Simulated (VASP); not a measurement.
# Au (Cmcm) in VASP: notebook

Au is run at these levels: r2SCAN; tasks: single point.

Program: VASP 6.6.1. These are calculated values, not measurements. Logs are shortened: lines on timing, memory, paths and dates and some standing lists are left out, and cuts for length are marked.

## Step 1: The cell of the first run

The structure is orthorhombic, space group Cmcm (No. 63). Conventional cell: a = 2.734 Å, b = 4.952 Å, c = 5.214 Å, α = 90.00°, β = 90.00°, γ = 90.00°. Within 3.6 Å of Au (site symmetry m2m) lie 12 Au at 2.73 to 3.08 Å.

## Step 2: Single point, r2SCAN

The input, POSCAR:

```
Au
1.0
    1.3671773232     -2.4760072259      0.0000000000
    1.3671773232      2.4760072259      0.0000000000
    0.0000000000      0.0000000000      5.2141724813
Au
2
Direct
    0.6653279700      0.3346720300      0.2500000000
    0.3346720300      0.6653279700      0.7500000000
```

The input, INCAR.step1:

```
SYSTEM = Au
ALGO = Normal
EDIFF = 1E-4
ENCUT = 520
GGA = PE
ISMEAR = 0
LASPH = .TRUE.
LCHARG = .FALSE.
LREAL = .FALSE.
LWAVE = .TRUE.
NBANDS = 18
NELM = 60
PREC = Accurate
SIGMA = 0.15
```

The input, INCAR.step2:

```
SYSTEM = Au
ALGO = Normal
EDIFF = 1E-6
ENCUT = 520
ISIF = 2
ISMEAR = 0
ISTART = 1
LASPH = .TRUE.
LCHARG = .TRUE.
LELF = .TRUE.
LMIXTAU = .TRUE.
LREAL = .FALSE.
LVHAR = .TRUE.
LWAVE = .FALSE.
METAGGA = R2SCAN
NBANDS = 18
NELM = 60
PREC = Accurate
SIGMA = 0.15
```

The input, KPOINTS:

```
k-points
0
G
  22 22 12
  0 0 0
```

Potentials or basis: VASP PAW PBE potentials, release 64 (Au).

Command:

```console
cat potpaw_PBE.64/Au/POTCAR > POTCAR
cp INCAR.step1 INCAR
mpirun -np 1 vasp_std > vasp.out
cp INCAR.step2 INCAR
mpirun -np 1 vasp_std > vasp.out
```

OUTCAR:

```text
SYSTEM = Au
   EDIFF = 1E-6
   ENCUT = 520
   ISIF = 2
   ISMEAR = 0
   ISTART = 1
   LASPH = .TRUE.
   LREAL = .FALSE.
   METAGGA = R2SCAN
   NELM = 60
   PREC = Accurate

 ion  position               nearest neighbor table
   1  0.665  0.335  0.250-   2 3.06   2 3.06   2 3.06   2 3.06   2 3.08   2 3.08
   2  0.335  0.665  0.750-   1 3.06   1 3.06   1 3.06   1 3.06   1 3.08   1 3.08

  LATTYP: Found a base centered orthorhombic cell.
 ALAT       =     2.7343546464
 B/A-ratio  =     1.8110359087
 C/A-ratio  =     1.9069115589

  Lattice vectors:

 A1 = (   1.3671773232,  -2.4760072259,   0.0000000000)
 A2 = (   1.3671773232,   2.4760072259,   0.0000000000)
 A3 = (   0.0000000000,   0.0000000000,   5.2141724813)

Analysis of symmetry for initial positions (statically):
=====================================================================
 Subroutine PRICEL returns:
 Original cell was already a primitive cell.

 Routine SETGRP: Setting up the symmetry group for a
 base centered orthorhombic supercell.

 Subroutine GETGRP returns: Found  8 space group operations
 (whereof  4 operations were pure point group operations)
 out of a pool of  8 trial point group operations.

The static configuration has the point symmetry C_2h.
 The point group associated with its full space group is D_2h.

Analysis of symmetry for dynamics (positions and initial velocities):
=====================================================================
 Subroutine PRICEL returns:
 Original cell was already a primitive cell.

 Routine SETGRP: Setting up the symmetry group for a
 base centered orthorhombic supercell.

 Subroutine GETGRP returns: Found  8 space group operations
 (whereof  4 operations were pure point group operations)
 out of a pool of  8 trial point group operations.

The dynamic configuration has the point symmetry C_2h.
 The point group associated with its full space group is D_2h.

 Subroutine INISYM returns: Found  8 space group operations
 (whereof  4 operations are pure point group operations),
 and found     1 'primitive' translations

----------------------------------------------------------------------------------------

                                     Primitive cell

  volume of cell :      35.3014

  direct lattice vectors                    reciprocal lattice vectors
     1.367177323 -2.476007226  0.000000000     0.365717008 -0.201938021  0.000000000
[... 85 lines left out ...]
   NELM   =     60;   NELMIN=  2; NELMDL=  0     # of ELM steps
   EDIFF  = 0.1E-05   stopping-criterion for ELM
   LREAL  =      F    real-space projection
   EDIFFG = 0.1E-04   stopping-criterion for IOM
   NSW    =      0    number of steps for IOM
   IBRION =     -1    ionic relax: 0-MD 1-quasi-New 2-CG
   NFREE  =      0    steps in history (QN), initial steepest desc. (CG)
   ISIF   =      2    stress and relaxation
   ISYM   =      2    0-nonsym 1-usesym 2-fastsym
   POTIM  = 0.5000    time-step for ionic-motion
   TEBEG  =    0.0;   TEEND  =   0.0 temperature during run
   PSTRESS=    0.0 pullay stress
   NELECT =      22.0000    total number of electrons
   NUPDOWN=      -1.0000    fix difference up-down
   EMIN   =  10.00;   EMAX   =-10.00  energy-range for DOS
   EFERMI =   0.00;   METHOD = LEGACY
   ISMEAR =     0;   SIGMA  =   0.15  broadening in eV -4-tet -1-fermi 0-gaus
   EFERMI_NEDOS =   21; number of points for ismear=-14 and -15
   IALGO  =     38    algorithm
   IMIX   =      4    mixing-type and parameters
     AMIX     =   0.40;   BMIX     =  1.00
     AMIX_MAG =   1.60;   BMIX_MAG =  1.00
  volume/ion in A,a.u.               =      17.65       119.11
  Fermi-wavevector in a.u.,A,eV,Ry     =   1.398358  2.642513 26.604898  1.955405
  Thomas-Fermi vector in A             =   2.521524
   LORBIT       =      0    0 simple, 1 ext, 2 COOP (PROOUT), +10 PAW based schemes
   METAGGA = R2SCAN    functional components
   LHFCALC =     F    Hartree Fock is set to
   AEXX    =    0.0000 exact exchange contribution
   IVDW    =     0    specifies the selected vdW correction
   LEPSILON=     F    determine dielectric tensor
   LRPA    =     F    only Hartree local field effects (RPA)
 non-spin polarized calculation
 Gauss-broadening in eV      SIGMA  =   0.15
  energy-cutoff  :      520.00
  volume of cell :       35.30
 maximum number of plane-waves:       965
 NGX is ok and might be reduce to    24

 number of electron      22.0000001 magnetization

 Free energy of the ion-electron system (eV)
  ---------------------------------------------------
  ext. energy  EPLUGINS =         0.00000000
  ---------------------------------------------------
  free energy    TOTEN  =      -101.10447654 eV

  energy without entropy =     -101.09990648  energy(sigma->0) =     -101.10219151

 E-fermi :   8.7952     XC(G=0): -13.3554

 val. band max:        8.7829900191   @ k =  -0.4545   0.1364   0.5000
 cond. band min:       8.7954285951   @ k =   0.3182   0.1364   0.4167
 fundamental gap:      0.0124385759
 Fermi energy:         8.7952437290

 k-point     1 :       0.0000    0.0000    0.0000
  band No.  band energies     occupation
      1      -0.9992      2.00000
      2       0.9359      2.00000
      3       3.2479      2.00000
      4       3.6725      2.00000
      5       3.8876      2.00000
      6       4.3359      2.00000
[... 481 lines left out ...]
      5       4.3614      2.00000
      6       4.5001      2.00000
[... 10 lines left out ...]
     17      21.0292      0.00000
     18      24.6353      0.00000

 [... further k-points ...]

------------------------ aborting loop because EDIFF is reached ----------------------------------------

  FORCE on cell =-STRESS in cart. coord.  units (eV):
  Direction    XX          YY          ZZ          XY          YZ          ZX
  --------------------------------------------------------------------------------------
  -------------------------------------------------------------------------------------
  Total        2.1139915      0.5041777     -0.7508661      0.0000000     -0.0000000      0.0000000
  in kB       95.9448514     22.8824262    -34.0785350      0.0000000     -0.0000000      0.0000000
  external PRESSURE =      28.2495809 kB  Pullay stress =       0.0000000 kB

 VOLUME and BASIS-vectors are now :
 -----------------------------------------------------------------------------
  energy-cutoff  :      520.00
  volume of cell :       35.30
      direct lattice vectors                 reciprocal lattice vectors
     1.367177323 -2.476007226  0.000000000     0.365717008 -0.201938021  0.000000000
     1.367177323  2.476007226  0.000000000     0.365717008  0.201938021  0.000000000
     0.000000000  0.000000000  5.214172481     0.000000000  0.000000000  0.191784987

 POSITION                                       TOTAL-FORCE (eV/Angst)
 -----------------------------------------------------------------------------------
      1.36718     -0.81871      1.30354         0.000000     -0.000026      0.000000
      1.36718      0.81871      3.91063         0.000000      0.000026     -0.000000
 -----------------------------------------------------------------------------------
    total drift:                                0.000000      0.000000     -0.000000

  FREE ENERGIE OF THE ION-ELECTRON SYSTEM (eV)
  ---------------------------------------------------
  free  energy   TOTEN  =      -101.1044765408 eV

  energy  without entropy=     -101.0999064791  energy(sigma->0) =     -101.10219151
```

OUTCAR.step1:

```text
SYSTEM = Au
   EDIFF = 1E-4
   ENCUT = 520
   GGA = PE
   ISMEAR = 0
   LASPH = .TRUE.
   LREAL = .FALSE.
[... 729 lines left out ...]
      1.36718     -0.81871      1.30354         0.000000      0.002116     -0.000000
      1.36718      0.81871      3.91063         0.000000     -0.002116      0.000000
 -----------------------------------------------------------------------------------
    total drift:                                0.000000      0.000000     -0.000000

  FREE ENERGIE OF THE ION-ELECTRON SYSTEM (eV)
  ---------------------------------------------------
  free  energy   TOTEN  =        -6.3343870140 eV

  energy  without entropy=       -6.3295956551  energy(sigma->0) =       -6.33199133
```

OSZICAR.step1:

```text
N       E                     dE             d eps       ncg     rms          rms(c)
DAV:   1     0.123440904953E+03    0.12344E+03   -0.11689E+04 33556   0.118E+03
DAV:   2    -0.478348438999E+01   -0.12822E+03   -0.12225E+03 35514   0.261E+02
DAV:   3    -0.687343748934E+01   -0.20900E+01   -0.20783E+01 39226   0.335E+01
DAV:   4    -0.688272327978E+01   -0.92858E-02   -0.92847E-02 36704   0.234E+00
DAV:   5    -0.688281051743E+01   -0.87238E-04   -0.87237E-04 36928   0.243E-01    0.123E+01
DAV:   6    -0.637241199282E+01    0.51040E+00   -0.99337E-01 35158   0.903E+00    0.798E+00
DAV:   7    -0.633863847797E+01    0.33774E-01   -0.10224E-01 36894   0.288E+00    0.333E+00
DAV:   8    -0.633440603231E+01    0.42324E-02   -0.86233E-03 35190   0.753E-01    0.332E-01
DAV:   9    -0.633438701398E+01    0.19018E-04   -0.30455E-05 22976   0.494E-02
   1 F= -.63343870E+01 E0= -.63319913E+01  d E =-.479136E-02
```

Wall time 9.4 min (1 thread of Intel Xeon 6975P-C (Granite Rapids), shared host); peak memory 0.56 GiB.

Results:

* Free energy: -101.1045 eV
* Pressure: 2.8 GPa
* Band gap on the k mesh: zero (bands 11 and 12 overlap by 7.42 eV)

Stress tensor (GPa, compression positive):
```
 9.59  0.00  0.00
 0.00  2.29  0.00
 0.00  0.00 -3.41
```

Caveat: the stress differs along the axes, from -3 to 10 GPa; the PAW data sets were made with another functional, which shifts forces and pressure a little; spin-orbit coupling is left out, which moves the levels of the heavy elements.

## Step 3: Single point, r2SCAN

The input, POSCAR:

```
Au
1.0
    1.4306453809     -2.5909501575      0.0000000000
    1.4306453809      2.5909501575      0.0000000000
    0.0000000000      0.0000000000      4.7617993547
Au
2
Direct
    0.6653279700      0.3346720300      0.2500000000
    0.3346720300      0.6653279700      0.7500000000
```

The input, INCAR.step1:

```
SYSTEM = Au
PREC = Accurate
ENCUT = 520
ISMEAR = 0
SIGMA = 0.15
LREAL = .FALSE.
LASPH = .TRUE.
NELM = 80
NBANDS = 18
GGA = PE
ALGO = Normal
EDIFF = 1E-4
LWAVE = .TRUE.
LCHARG = .FALSE.
```

The input, INCAR.step2:

```
SYSTEM = Au
PREC = Accurate
ENCUT = 520
EDIFF = 1E-7
ISMEAR = 0
SIGMA = 0.15
LREAL = .FALSE.
LASPH = .TRUE.
NELM = 80
ALGO = Normal
ISIF = 2
LWAVE = .FALSE.
LCHARG = .FALSE.
METAGGA = R2SCAN
LMIXTAU = .TRUE.
NBANDS = 18
ISTART = 1
```

The input, KPOINTS:

```
Automatic mesh
0
G
  22 22 12
  0 0 0
```

Potentials or basis: VASP PAW PBE potentials, release 64 (Au).

Command:

```console
cat potpaw_PBE.64/Au/POTCAR > POTCAR
cp INCAR.step1 INCAR
mpirun -np 1 vasp_std > vasp.out
cp INCAR.step2 INCAR
mpirun -np 1 vasp_std > vasp.out
```

OUTCAR:

```text
SYSTEM = Au
   PREC = Accurate
   ENCUT = 520
   EDIFF = 1E-7
   ISMEAR = 0
   LREAL = .FALSE.
   LASPH = .TRUE.
   NELM = 80
   ISIF = 2
   METAGGA = R2SCAN
   ISTART = 1

 ion  position               nearest neighbor table
   1  0.665  0.335  0.250-   2 2.91   2 2.91   2 2.91   2 2.91   2 2.93   2 2.93
   2  0.335  0.665  0.750-   1 2.91   1 2.91   1 2.91   1 2.91   1 2.93   1 2.93

  LATTYP: Found a base centered orthorhombic cell.
 ALAT       =     2.8612907618
 B/A-ratio  =     1.8110359088
 C/A-ratio  =     1.6642137242

  Lattice vectors:

 A1 = (   1.4306453809,  -2.5909501575,   0.0000000000)
 A2 = (   1.4306453809,   2.5909501575,   0.0000000000)
 A3 = (   0.0000000000,   0.0000000000,   4.7617993547)

Analysis of symmetry for initial positions (statically):
=====================================================================
 Subroutine PRICEL returns:
 Original cell was already a primitive cell.

 Routine SETGRP: Setting up the symmetry group for a
 base centered orthorhombic supercell.

 Subroutine GETGRP returns: Found  8 space group operations
 (whereof  4 operations were pure point group operations)
[... 161 lines left out ...]
  ext. energy  EPLUGINS =         0.00000000
  ---------------------------------------------------
  free energy    TOTEN  =      -101.17010049 eV

  energy without entropy =     -101.16316227  energy(sigma->0) =     -101.16663138

 E-fermi :   8.7558     XC(G=0): -13.3761

 val. band max:        8.7467234293   @ k =  -0.2727   0.1818   0.2500
 cond. band min:       8.7562590495   @ k =   0.3636   0.1364   0.0000
 fundamental gap:      0.0095356202
 Fermi energy:         8.7557871988

 k-point     1 :       0.0000    0.0000    0.0000
  band No.  band energies     occupation
      1      -0.9564      2.00000
      2       1.4822      2.00000
      3       3.8249      2.00000
      4       3.9616      2.00000
      5       4.2325      2.00000
      6       4.3853      2.00000
[... 481 lines left out ...]
      5       4.4493      2.00000
      6       4.6220      2.00000
[... 10 lines left out ...]
     17      21.7574      0.00000
     18      24.1332      0.00000

 [... further k-points ...]
[... 5 lines left out ...]
  --------------------------------------------------------------------------------------
  -------------------------------------------------------------------------------------
  Total       -0.0598788     -0.3940047      0.2843437      0.0000000     -0.0000000      0.0000000
  in kB       -2.7176375    -17.8821548     12.9051198      0.0000000     -0.0000000      0.0000000
  external PRESSURE =      -2.5648908 kB  Pullay stress =       0.0000000 kB

 VOLUME and BASIS-vectors are now :
 -----------------------------------------------------------------------------
  energy-cutoff  :      520.00
  volume of cell :       35.30
      direct lattice vectors                 reciprocal lattice vectors
     1.430645381 -2.590950158  0.000000000     0.349492618 -0.192979397  0.000000000
     1.430645381  2.590950158  0.000000000     0.349492618  0.192979397  0.000000000
     0.000000000  0.000000000  4.761799355     0.000000000  0.000000000  0.210004649

 POSITION                                       TOTAL-FORCE (eV/Angst)
 -----------------------------------------------------------------------------------
      1.43065     -0.85671      1.19045         0.000000      0.026757      0.000000
      1.43065      0.85671      3.57135         0.000000     -0.026757     -0.000000
 -----------------------------------------------------------------------------------
    total drift:                                0.000000      0.000000     -0.000000

  FREE ENERGIE OF THE ION-ELECTRON SYSTEM (eV)
  ---------------------------------------------------
  free  energy   TOTEN  =      -101.1701004889 eV

  energy  without entropy=     -101.1631622689  energy(sigma->0) =     -101.16663138
```

OUTCAR.step1:

```text
SYSTEM = Au
   PREC = Accurate
   ENCUT = 520
   ISMEAR = 0
   LREAL = .FALSE.
   LASPH = .TRUE.
[... 730 lines left out ...]
      1.43065     -0.85671      1.19045         0.000000      0.033723     -0.000000
      1.43065      0.85671      3.57135         0.000000     -0.033723      0.000000
 -----------------------------------------------------------------------------------
    total drift:                                0.000000      0.000000     -0.000000

  FREE ENERGIE OF THE ION-ELECTRON SYSTEM (eV)
  ---------------------------------------------------
  free  energy   TOTEN  =        -6.4164445491 eV

  energy  without entropy=       -6.4091532500  energy(sigma->0) =       -6.41279890
```

Wall time 8.7 min (1 thread of Intel Xeon 6975P-C (Granite Rapids), shared host); peak memory 0.56 GiB.

Results:

| Quantity | Value |
| --- | --- |
| Free energy | -101.1701 eV |
| Pressure | -0.3 GPa |
| Largest force | 0.027 eV/Å |
| Band gap on the k mesh | zero (bands 11 and 12 overlap by 7.01 eV) |

Forces on the atoms (eV/Å):
```
Au   0.000  0.027  0.000
Au   0.000 -0.027  0.000
```

Caveat: the PAW data sets were made with another functional, which shifts forces and pressure a little; spin-orbit coupling is left out, which moves the levels of the heavy elements.

## Step 4: Single point, r2SCAN

The input, POSCAR:

```
Au
1.0
    1.3885429198     -2.5147010887      0.0000000000
    1.3885429198      2.5147010887      0.0000000000
    0.0000000000      0.0000000000      5.0549454020
Au
2
Direct
    0.6653279700      0.3346720300      0.2500000000
    0.3346720300      0.6653279700      0.7500000000
```

The input, INCAR.step1:

```
  PREC = Accurate
  ENCUT = 520
  ISMEAR = 0
  SIGMA = 0.15
  LREAL = F
  LASPH = T
  NELM = 80
  NBANDS = 18
  GGA = PE
  ALGO = Normal
  EDIFF = 1E-4
  LWAVE = T
  LCHARG = F
```

The input, INCAR.step2:

```
  PREC = Accurate
  ENCUT = 520
  EDIFF = 1E-6
  ISMEAR = 0
  SIGMA = 0.15
  LREAL = F
  LASPH = T
  NELM = 80
  ALGO = Normal
  ISIF = 2
  LWAVE = F
  LCHARG = F
  METAGGA = R2SCAN
  LMIXTAU = T
  NBANDS = 18
  ISTART = 1
```

The input, KPOINTS:

```
Automatic mesh
0
Gamma
  22 22 12
```

Command:

```console
cat potpaw_PBE.64/Au/POTCAR > POTCAR
cp INCAR.step1 INCAR
mpirun -np 1 vasp_std > vasp.out
cp INCAR.step2 INCAR
mpirun -np 1 vasp_std > vasp.out
```

Wall time 8.7 min (1 thread of Intel Xeon 6975P-C (Granite Rapids), shared host); peak memory 0.56 GiB.

Results (log left out):

- Free energy: -101.1525 eV
- Pressure: 0.9 GPa
- Largest force: 0.004 eV/Å
- Band gap on the k mesh: zero (bands 11 and 12 overlap by 7.25 eV)

Forces on the atoms (eV/Å):
```
Au   0.000  0.004  0.000
Au   0.000 -0.004  0.000
```

Stress tensor (GPa, compression positive):
```
 4.98  0.00  0.00
 0.00  0.23  0.00
 0.00  0.00 -2.46
```

Levels at points of the mesh, in eV from the Fermi level:
```
           k point  band 8  band 9  band 10  band 11  band 12  band 13  band 14  band 15
(0.00, 0.00, 0.00)   -3.52   -3.34    -2.43    -2.33    -1.17     1.82    15.32    15.69
(0.50, 0.00, 0.00)   -2.35   -1.83    -1.71     0.70     2.07     5.79     7.37     7.39
(0.50, 0.50, 0.00)   -2.22   -1.92    -1.79     0.40     1.54     5.32     6.81     7.01
(0.00, 0.00, 0.50)   -4.40   -2.86    -2.86    -2.71    -2.71     9.58     9.58    16.00
(0.50, 0.00, 0.50)   -2.60   -1.74    -1.74     0.87     0.87     4.38     4.38    13.05
(0.50, 0.50, 0.50)   -2.59   -1.84    -1.84     0.47     0.47     3.75     3.75    12.57
```

Caveat: the stress differs along the axes, from -2 to 5 GPa; the PAW data sets were made with another functional, which shifts forces and pressure a little; spin-orbit coupling is left out, which moves the levels of the heavy elements.

## Step 5: Summary

```tsv
cell	gap on the mesh (eV)	pressure (GPa)
a = 2.828, b = 2.828, c = 5.214 Å, angles 90.0, 90.0, 122.2°, 2 atoms	none	2.8
a = 2.960, b = 2.960, c = 4.762 Å, angles 90.0, 90.0, 122.2°, 2 atoms	none	-0.3
a = 2.873, b = 2.873, c = 5.055 Å, angles 90.0, 90.0, 122.2°, 2 atoms	none	0.9
```

Alike in all rows: task single point; level r2SCAN; potentials or basis VASP PAW PBE potentials, release 64 (Au); no spin polarisation; k mesh 22 × 22 × 12; cutoff (eV) 520; smearing gaussian 0.15 eV.

Caveats: the PAW data sets were made with another functional, which shifts forces and pressure a little; spin-orbit coupling is left out, which moves the levels of the heavy elements; the stress differs along the axes, from -3 to 10 GPa (at least some runs); the stress differs along the axes, from -2 to 5 GPa (at least some runs).

Absolute energies hang on the potentials; compare differences alone.
